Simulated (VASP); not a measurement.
# GaH (P6/mmm) in VASP: further runs

The runs below take GaH through single point, with PBE.

Everything below comes from runs of VASP 6.6.1. Logs are shortened: lines on timing, memory, paths and dates and some standing lists are left out, and cuts for length are marked.

### Step 1. The cell of the first run

It takes space group P6/mmm (No. 191, hexagonal). The conventional cell has a = 2.785 Å, b = 2.785 Å, c = 3.538 Å, α = 90.00°, β = 90.00°, γ = 120.00°. Ga (site symmetry 6/mmm) has 2 H at 1.77 Å within 2.3 Å. Within 2.3 Å of H (site symmetry 6/mmm) lie 2 Ga at 1.77 Å.

### Step 2. Single point, PBE

The input, INCAR:

```
  ALGO = Normal
  EDIFF = 1E-7
  ENCUT = 520
  GGA = PE
  ISIF = 2
  ISMEAR = 0
  LASPH = True
  LCHARG = False
  LREAL = False
  LWAVE = False
  NBANDS = 22
  NELM = 80
  PREC = Accurate
  SIGMA = 0.2
```

The input, KPOINTS:

```
k-points
0
Gamma
  8 6 4
```

The input, POSCAR:

```
GaH
1.0
   -2.7853381802      0.0000000000      0.0000000000
    0.0000000000      0.0000000000     -3.5381758809
    0.0000000000     -4.8243472444      0.0000000000
Ga H
2 2
Direct
    1.0000000000      0.0000000000      1.0000000000
    0.5000000000      1.0000000000      0.5000000000
    0.5000000000      0.5000000000      0.5000000000
    1.0000000000      0.5000000000      1.0000000000
```

Potentials or basis: VASP PAW PBE potentials, release 64 (Ga_d, H).

The run is started by

```bash
$ cat potpaw_PBE.64/Ga_d/POTCAR potpaw_PBE.64/H/POTCAR > POTCAR
$ mpirun -np 1 vasp_std > vasp.out
```

OUTCAR:

```text
EDIFF = 1E-7
   ENCUT = 520
   GGA = PE
   ISIF = 2
   ISMEAR = 0
   LASPH = True
   LREAL = False
   NELM = 80
   PREC = Accurate

 ion  position               nearest neighbor table
   1  0.000  0.000  0.000-   4 1.77   4 1.77   2 2.79   2 2.79   2 2.79   2 2.79
   2  0.500  0.000  0.500-   3 1.77   3 1.77   1 2.79   1 2.79   1 2.79   1 2.79
   3  0.500  0.500  0.500-   2 1.77   2 1.77
   4  0.000  0.500  0.000-   1 1.77   1 1.77

  LATTYP: Found a simple orthorhombic cell.
 ALAT       =     2.7853381802
 B/A-ratio  =     1.2702859229
 C/A-ratio  =     1.7320508076

  Lattice vectors:

 A1 = (  -2.7853381802,   0.0000000000,   0.0000000000)
 A2 = (   0.0000000000,   0.0000000000,  -3.5381758809)
 A3 = (   0.0000000000,  -4.8243472444,   0.0000000000)

Analysis of symmetry for initial positions (statically):
=====================================================================
 Subroutine PRICEL returns following result:

  LATTYP: Found a hexagonal cell.
 ALAT       =     2.7853381802
 C/A-ratio  =     1.2702859229

  Lattice vectors:

 A1 = (  -1.3926690901,  -2.4121736222,   0.0000000000)
 A2 = (  -1.3926690901,   2.4121736222,   0.0000000000)
 A3 = (   0.0000000000,   0.0000000000,  -3.5381758809)

   2 primitive cells build up your supercell.

 Routine SETGRP: Setting up the symmetry group for a
 simple orthorhombic supercell.

 Subroutine GETGRP returns: Found  8 space group operations
 (whereof  8 operations were pure point group operations)
 out of a pool of  8 trial point group operations.

The static configuration has the point symmetry D_2h.

Analysis of symmetry for dynamics (positions and initial velocities):
=====================================================================
 Subroutine PRICEL returns following result:

  LATTYP: Found a hexagonal cell.
 ALAT       =     2.7853381802
 C/A-ratio  =     1.2702859229

  Lattice vectors:

 A1 = (  -1.3926690901,  -2.4121736222,   0.0000000000)
 A2 = (  -1.3926690901,   2.4121736222,   0.0000000000)
 A3 = (   0.0000000000,   0.0000000000,  -3.5381758809)

   2 primitive cells build up your supercell.

 Routine SETGRP: Setting up the symmetry group for a
 simple orthorhombic supercell.

 Subroutine GETGRP returns: Found  8 space group operations
 (whereof  8 operations were pure point group operations)
 out of a pool of  8 trial point group operations.

The dynamic configuration has the point symmetry D_2h.

 Subroutine INISYM returns: Found  8 space group operations
 (whereof  8 operations are pure point group operations),
 and found     2 'primitive' translations

----------------------------------------------------------------------------------------

                                     Primitive cell

  volume of cell :      23.7720

  direct lattice vectors                    reciprocal lattice vectors
    -1.392669090 -2.412173622  0.000000000    -0.359022831 -0.207281928  0.000000000
    -1.392669090  2.412173622  0.000000000    -0.359022831  0.207281928  0.000000000
     0.000000000  0.000000000 -3.538175881     0.000000000  0.000000000 -0.282631512

  length of vectors
     2.785338180  2.785338180  3.538175881     0.414563857  0.414563857  0.282631512

  position of ions in fractional coordinates (direct lattice)
     0.000000000  0.000000000  0.000000000
     0.000000000  0.000000000  0.500000000

  ion indices of the primitive-cell ions
   primitive index   ion index
                 1           1
                 2           4

----------------------------------------------------------------------------------------

 KPOINTS: k-points

Automatic generation of k-mesh.
 Grid dimensions read from file:
 generate k-points for:    8    6    4

 Generating k-lattice:

  Cartesian coordinates                     Fractional coordinates (reciprocal lattice)
    -0.044877854  0.000000000  0.000000000     0.125000000  0.000000000  0.000000000
     0.000000000  0.000000000 -0.047105252     0.000000000  0.166666667  0.000000000
     0.000000000 -0.051820482  0.000000000     0.000000000  0.000000000  0.250000000

  Length of vectors
     0.044877854  0.047105252  0.051820482

  Shift w.r.t. Gamma in fractional coordinates (k-lattice)
     0.000000000  0.000000000  0.000000000

 Subroutine IBZKPT returns following result:
 ===========================================

 Found     60 irreducible k-points:

 Following reciprocal coordinates:
            Coordinates               Weight
  0.000000  0.000000  0.000000      1.000000
  0.125000  0.000000  0.000000      2.000000
  0.250000  0.000000  0.000000      2.000000
  0.375000  0.000000  0.000000      2.000000
  0.500000  0.000000  0.000000      1.000000
  0.000000  0.166667  0.000000      2.000000
[... 16 lines left out ...]
  0.250000  0.000000  0.250000      4.000000
  0.375000  0.000000  0.250000      4.000000
 [... further k-points ...]
   k-points           NKPTS =     60   k-points in BZ     NKDIM =     60   number of bands    NBANDS=     22
   number of dos      NEDOS =    301   number of ions     NIONS =      4
   total plane-waves  NPLWV =  24192
   dimension x,y,z NGX =    24 NGY =   28 NGZ =   36
   dimension x,y,z NGXF=    48 NGYF=   56 NGZF=   72
   ions per type =               2   2
   NGX,Y,Z   is equivalent  to a cutoff of  14.32, 13.16, 12.41 a.u.
   NGXF,Y,Z  is equivalent  to a cutoff of  28.65, 26.31, 24.81 a.u.
 SYSTEM =  unknown system
   PREC   = accura    normal or accurate (medium, high low for compatibility)
   ISTART =      0    job   : 0-new  1-cont  2-samecut
   ICHARG =      2    charge: 1-file 2-atom 10-const
   ISPIN  =      1    spin polarized calculation?
   LNONCOLLINEAR =      F non collinear calculations
   LSORBIT =      F    spin-orbit coupling
   LASPH  =      T    aspherical Exc in radial PAW
   ENCUT  =  520.0 eV  38.22 Ry    6.18 a.u.   5.18  6.58  8.97*2*pi/ulx,y,z
   NELM   =     80;   NELMIN=  2; NELMDL= -5     # of ELM steps
   EDIFF  = 0.1E-06   stopping-criterion for ELM
   LREAL  =      F    real-space projection
   EDIFFG = 0.1E-05   stopping-criterion for IOM
   NSW    =      0    number of steps for IOM
   IBRION =     -1    ionic relax: 0-MD 1-quasi-New 2-CG
   NFREE  =      0    steps in history (QN), initial steepest desc. (CG)
   ISIF   =      2    stress and relaxation
[... 16 lines left out ...]
  Thomas-Fermi vector in A             =   2.497861
   LORBIT       =      0    0 simple, 1 ext, 2 COOP (PROOUT), +10 PAW based schemes
   GGA     = PE    functional components
   LHFCALC =     F    Hartree Fock is set to
   AEXX    =    0.0000 exact exchange contribution
   IVDW    =     0    specifies the selected vdW correction
   LEPSILON=     F    determine dielectric tensor
   LRPA    =     F    only Hartree local field effects (RPA)
 non-spin polarized calculation
 Gauss-broadening in eV      SIGMA  =   0.20
  energy-cutoff  :      520.00
  volume of cell :       47.54
 maximum number of plane-waves:      1308
 NGX is ok and might be reduce to    24

 number of electron      28.0000015 magnetization

 Free energy of the ion-electron system (eV)
  ---------------------------------------------------
  ext. energy  EPLUGINS =         0.00000000
  ---------------------------------------------------
  free energy    TOTEN  =       -11.77578730 eV

  energy without entropy =      -11.76314356  energy(sigma->0) =      -11.76946543

 E-fermi :   3.7984     XC(G=0): -10.3572

 val. band max:        3.6604948855   @ k =   0.3750   0.0000   0.2500
 cond. band min:       3.8190931466   @ k =   0.3750   0.3333   0.2500
 fundamental gap:      0.1585982610
 Fermi energy:         3.7983844289

 k-point     1 :       0.0000    0.0000    0.0000
  band No.  band energies     occupation
      1     -11.1853      2.00000
      2     -11.1814      2.00000
      3     -10.9805      2.00000
      4     -10.9801      2.00000
      5     -10.9360      2.00000
      6     -10.9264      2.00000
[... 14 lines left out ...]
     21      16.5325      0.00000
     22      17.1372      0.00000

 k-point     2 :       0.1250    0.0000    0.0000
  band No.  band energies     occupation
      1     -11.1624      2.00000
      2     -11.1282      2.00000
      3     -10.9921      2.00000
      4     -10.9452      2.00000
      5     -10.9274      2.00000
      6     -10.9254      2.00000
[... 14 lines left out ...]
     21      15.4670      0.00000
     22      15.5505      0.00000

 k-point     3 :       0.2500    0.0000    0.0000
  band No.  band energies     occupation
      1     -11.1108      2.00000
      2     -11.0164      2.00000
      3     -11.0045      2.00000
      4     -10.9274      2.00000
      5     -10.8967      2.00000
      6     -10.8602      2.00000
[... 14 lines left out ...]
     21      15.7478      0.00000
     22      16.3654      0.00000

 k-point     4 :       0.3750    0.0000    0.0000
  band No.  band energies     occupation
      1     -11.0531      2.00000
      2     -11.0273      2.00000
      3     -10.9686      2.00000
      4     -10.9190      2.00000
      5     -10.8823      2.00000
      6     -10.8683      2.00000
[... 14 lines left out ...]
     21      16.2695      0.00000
     22      16.8764      0.00000

 k-point     5 :       0.5000    0.0000    0.0000
  band No.  band energies     occupation
      1     -11.0023      2.00000
      2     -11.0023      2.00000
      3     -10.9985      2.00000
      4     -10.9985      2.00000
      5     -10.8958      2.00000
      6     -10.8958      2.00000
[... 14 lines left out ...]
     21      16.3005      0.00000
     22      16.3005      0.00000

 k-point     6 :       0.0000    0.1667    0.0000
  band No.  band energies     occupation
      1     -11.1761      2.00000
      2     -11.1518      2.00000
      3     -10.9800      2.00000
      4     -10.9797      2.00000
      5     -10.9462      2.00000
      6     -10.8837      2.00000
[... 14 lines left out ...]
     21      17.4073      0.00000
     22      17.4087      0.00000

 k-point     7 :       0.1250    0.1667    0.0000
  band No.  band energies     occupation
      1     -11.1277      2.00000
      2     -11.1215      2.00000
      3     -10.9916      2.00000
      4     -10.9444      2.00000
      5     -10.9352      2.00000
      6     -10.8867      2.00000
[... 324 lines left out ...]
      6     -10.8709      2.00000
[... 14 lines left out ...]
     21      12.5855      0.00000
     22      12.5855      0.00000

 k-point    21 :       0.0000    0.0000    0.2500
  band No.  band energies     occupation
      1     -11.1595      2.00000
      2     -11.1561      2.00000
      3     -10.9948      2.00000
      4     -10.9519      2.00000
      5     -10.9344      2.00000
      6     -10.9074      2.00000
[... 14 lines left out ...]
     21      15.6989      0.00000
     22      17.2497      0.00000

 k-point    22 :       0.1250    0.0000    0.2500
  band No.  band energies     occupation
      1     -11.1380      2.00000
      2     -11.1099      2.00000
      3     -11.0038      2.00000
      4     -10.9612      2.00000
      5     -10.9035      2.00000
      6     -10.9022      2.00000
[... 14 lines left out ...]
     21      16.0624      0.00000
     22      17.4602      0.00000

 k-point    23 :       0.2500    0.0000    0.2500
  band No.  band energies     occupation
      1     -11.1260      2.00000
      2     -11.0021      2.00000
      3     -11.0003      2.00000
      4     -10.9983      2.00000
      5     -10.8964      2.00000
      6     -10.8361      2.00000
[... 14 lines left out ...]
     21      16.2809      0.00000
     22      16.3011      0.00000

 k-point    24 :       0.3750    0.0000    0.2500
  band No.  band energies     occupation
      1     -11.1374      2.00000
      2     -11.0696      2.00000
      3     -10.9673      2.00000
      4     -10.9317      2.00000
      5     -10.9114      2.00000
      6     -10.8911      2.00000
[... 14 lines left out ...]
     21      15.2880      0.00000
     22      15.9896      0.00000

 [... further k-points ...]
[... 5 lines left out ...]
  --------------------------------------------------------------------------------------
  -------------------------------------------------------------------------------------
  Total       -0.1102889      0.1424522     -0.1167063      0.0000000      0.0000000      0.0000000
  in kB       -3.7166068      4.8004695     -3.9328656      0.0000000      0.0000000      0.0000000
  external PRESSURE =      -0.9496676 kB  Pullay stress =       0.0000000 kB

 VOLUME and BASIS-vectors are now :
 -----------------------------------------------------------------------------
  energy-cutoff  :      520.00
  volume of cell :       47.54
      direct lattice vectors                 reciprocal lattice vectors
    -2.785338180  0.000000000  0.000000000    -0.359022831  0.000000000  0.000000000
     0.000000000  0.000000000 -3.538175881     0.000000000  0.000000000 -0.282631512
     0.000000000 -4.824347244  0.000000000     0.000000000 -0.207281928  0.000000000

 POSITION                                       TOTAL-FORCE (eV/Angst)
 -----------------------------------------------------------------------------------
      0.00000      0.00000      0.00000         0.000000     -0.000000      0.000000
     -1.39267     -2.41217      0.00000        -0.000000      0.000000      0.000000
     -1.39267     -2.41217     -1.76909         0.000000     -0.000000     -0.000000
      0.00000      0.00000     -1.76909         0.000000     -0.000000      0.000000
 -----------------------------------------------------------------------------------
    total drift:                               -0.000000      0.000000      0.000000

  FREE ENERGIE OF THE ION-ELECTRON SYSTEM (eV)
  ---------------------------------------------------
  free  energy   TOTEN  =       -11.7757872963 eV

  energy  without entropy=      -11.7631435557  energy(sigma->0) =      -11.76946543
```

It took 83 s on 1 thread of Intel Xeon 8259CL, shared host; peak memory 0.19 GiB.

Results:

* Free energy: -11.7758 eV
* Pressure: -0.1 GPa
* Band gap on the k mesh: zero (bands 14 and 15 overlap by 3.02 eV)

Stress tensor (GPa, compression positive):
```
-0.37  0.00  0.00
 0.00  0.48  0.00
 0.00  0.00 -0.39
```

### Step 3. Single point, PBE

The input, INCAR:

```
SYSTEM = GaH
PREC     = Accurate       ! precision mode
ENCUT    = 520            ! plane-wave cutoff, eV
EDIFF    = 1E-7           ! SCF threshold, eV
ISMEAR   = 0              ! smearing method
SIGMA    = 0.1            ! smearing width, eV
LREAL    = .FALSE.        ! projectors in reciprocal space
LASPH    = .TRUE.         ! aspherical terms in the spheres
NELM     = 80             ! most SCF steps
ALGO     = Normal         ! electronic algorithm
ISIF     = 2              ! what is computed and relaxed
LWAVE    = .FALSE.        ! write WAVECAR
LCHARG   = .FALSE.        ! write CHGCAR
GGA      = PE             ! functional
NBANDS   = 14             ! bands
```

The input, KPOINTS:

```
regular mesh
0
G
  18 18 12
  0 0 0
```

The input, POSCAR:

```
GaH
1.0
    2.7872652828      0.0000000000      0.0000000000
   -1.3936326414      2.4138425420      0.0000000000
    0.0000000000      0.0000000000      3.5411019036
Ga H
1 1
Direct
    0.0000000000      0.0000000000      0.5000000000
    0.0000000000      0.0000000000      0.0000000000
```

Potentials or basis: VASP PAW PBE potentials, release 64 (Ga_d, H).

The run is started by

```bash
$ cat potpaw_PBE.64/Ga_d/POTCAR potpaw_PBE.64/H/POTCAR > POTCAR
$ mpirun -np 1 vasp_std > vasp.out
```

Wall time 96 s (1 thread of Intel Xeon 8259CL, shared host); peak memory 0.21 GiB.

The run converged. Its results:

| Quantity | Value |
| --- | --- |
| Free energy | -5.8617 eV |
| Pressure | 0.0 GPa |
| Band gap on the k mesh | zero (bands 7 and 8 overlap by 3.05 eV) |

Stress tensor (GPa, compression positive):
```
-0.01  0.00  0.00
 0.00 -0.01  0.00
 0.00  0.00  0.09
```

Levels at points of the mesh, in eV from the Fermi level:
```tsv
k point	band 4	band 5	band 6	band 7	band 8	band 9	band 10	band 11
(0.00, 0.00, 0.00)	-14.64	-14.64	-11.08	0.82	1.54	13.20	13.20	14.93
(0.50, 0.00, 0.00)	-14.68	-14.56	-5.98	-3.10	4.85	6.19	8.06	10.57
(0.00, 0.00, 0.50)	-14.65	-14.65	-8.68	-7.29	11.19	14.59	14.59	17.52
(0.50, 0.00, 0.50)	-14.65	-14.56	-4.14	-2.28	-1.94	4.12	9.28	13.26
```

### Step 4. Single point, PBE (10.46 Å³/atom)

The input, INCAR:

```
PREC = Accurate ; ENCUT = 520
EDIFF = 1E-6 ; ISMEAR = 0
SIGMA = 0.1 ; LREAL = False
LASPH = True ; NELM = 100
ALGO = Normal ; ISIF = 2
LWAVE = False ; LCHARG = False
GGA = PE ; NBANDS = 14
```

The input, KPOINTS:

```
regular mesh
0
Gamma
  18 18 14
```

The input, POSCAR:

```
GaH
1.0
    2.6500948196      0.0000000000      0.0000000000
   -1.3250474098      2.2950494362      0.0000000000
    0.0000000000      0.0000000000      3.4394985303
Ga H
1 1
Direct
    0.0000000000      0.0000000000      0.0000000000
    0.0000000000      0.0000000000      0.5000000000
```

The run is started by

```bash
$ cat potpaw_PBE.64/Ga_d/POTCAR potpaw_PBE.64/H/POTCAR > POTCAR
$ mpirun -np 1 vasp_std > vasp.out
```

Run time: 1.8 min. Hardware: 1 thread of Intel Xeon 8259CL, shared host; peak memory 0.2 GiB.

The run converged. Its results:

| Quantity | Value |
| --- | --- |
| Free energy | -5.7809 eV |
| Pressure | 10.2 GPa |
| Band gap on the k mesh | zero (bands 7 and 8 overlap by 3.08 eV) |

Levels at points of the mesh, in eV from the Fermi level:
```
           k point  band 4  band 5  band 6  band 7  band 8  band 9  band 10  band 11
(0.00, 0.00, 0.00)  -14.82  -14.82  -12.21    0.68    1.12   15.06    15.06    16.47
(0.50, 0.00, 0.00)  -14.89  -14.70   -6.14   -3.76    5.41    6.59     8.99    10.69
(0.00, 0.00, 0.50)  -14.84  -14.84   -9.55   -8.21   11.83   16.74    16.74    18.39
(0.50, 0.00, 0.50)  -14.85  -14.70   -4.44   -2.51   -2.01    3.93    10.37    13.99
```

Caveat: the cell stands under pressure.

### Step 5. Single point, PBE (10.82 Å³/atom)

The input, INCAR:

```
SYSTEM = GaH
ALGO = Normal
EDIFF = 1E-6
ENCUT = 520
GGA = PE
ISIF = 2
ISMEAR = 0
LASPH = .True.
LCHARG = .False.
LREAL = .False.
LWAVE = .False.
NBANDS = 14
NELM = 100
PREC = Accurate
SIGMA = 0.1
```

The input, KPOINTS:

```
k-points
0
Gamma
  18 18 14
  0 0 0
```

The input, POSCAR:

```
GaH
1.0
    2.6840168187      0.0000000000      0.0000000000
   -1.3420084093      2.3244267491      0.0000000000
    0.0000000000      0.0000000000      3.4674180758
Ga H
1 1
Direct
    0.0000000000      0.0000000000      0.0000000000
    0.0000000000      0.0000000000      0.5000000000
```

The run is started by

```bash
$ cat potpaw_PBE.64/Ga_d/POTCAR potpaw_PBE.64/H/POTCAR > POTCAR
$ mpirun -np 1 vasp_std > vasp.out
```

Wall time 1.8 min (1 thread of Intel Xeon 8259CL, shared host); peak memory 0.21 GiB.

The run converged. Its results:

```
Free energy            : -5.8192 eV
Pressure               : 6.9 GPa
Band gap on the k mesh : zero (bands 7 and 8 overlap by 3.16 eV)
```

Levels at points of the mesh, in eV from the Fermi level:
| k point | band 4 | band 5 | band 6 | band 7 | band 8 | band 9 | band 10 | band 11 |
| --- | --- | --- | --- | --- | --- | --- | --- | --- |
| (0.00, 0.00, 0.00) | -14.79 | -14.79 | -11.92 | 0.69 | 1.20 | 14.55 | 14.55 | 16.05 |
| (0.50, 0.00, 0.00) | -14.85 | -14.68 | -6.11 | -3.60 | 5.24 | 6.46 | 8.73 | 10.63 |
| (0.00, 0.00, 0.50) | -14.80 | -14.80 | -9.35 | -7.98 | 11.64 | 16.15 | 16.15 | 18.13 |
| (0.50, 0.00, 0.50) | -14.81 | -14.68 | -4.37 | -2.38 | -2.10 | 3.96 | 10.07 | 13.78 |

Caveat: the cell stands under pressure.

### Step 6. The runs side by side

| cell | k mesh | smearing | gap on the mesh (eV) | pressure (GPa) |
| --- | --- | --- | --- | --- |
| a = 2.785, b = 3.538, c = 4.824 Å, 4 atoms, atomic positions A | 8 × 6 × 4 | gaussian 0.2 eV | none | -0.1 |
| a = 2.787, b = 2.787, c = 3.541 Å, angles 90.0, 90.0, 120.0°, 2 atoms, atomic positions B | 18 × 18 × 12 | gaussian 0.1 eV | none | 0.0 |
| a = 2.650, b = 2.650, c = 3.439 Å, angles 90.0, 90.0, 120.0°, 2 atoms, atomic positions B | 18 × 18 × 14 | gaussian 0.1 eV | none | 10.2 |
| a = 2.684, b = 2.684, c = 3.467 Å, angles 90.0, 90.0, 120.0°, 2 atoms, atomic positions B | 18 × 18 × 14 | gaussian 0.1 eV | none | 6.9 |

Alike in all rows: task single point; level PBE; potentials or basis VASP PAW PBE potentials, release 64 (Ga_d, H); no spin polarisation; cutoff (eV) 520.

Caveats: the cell stands under pressure (at least some runs).

Total energies depend on the potentials used, so only differences within one code and one set of settings carry meaning.

The gap in the log of VASP goes by the Fermi energy; the results here count the filled bands.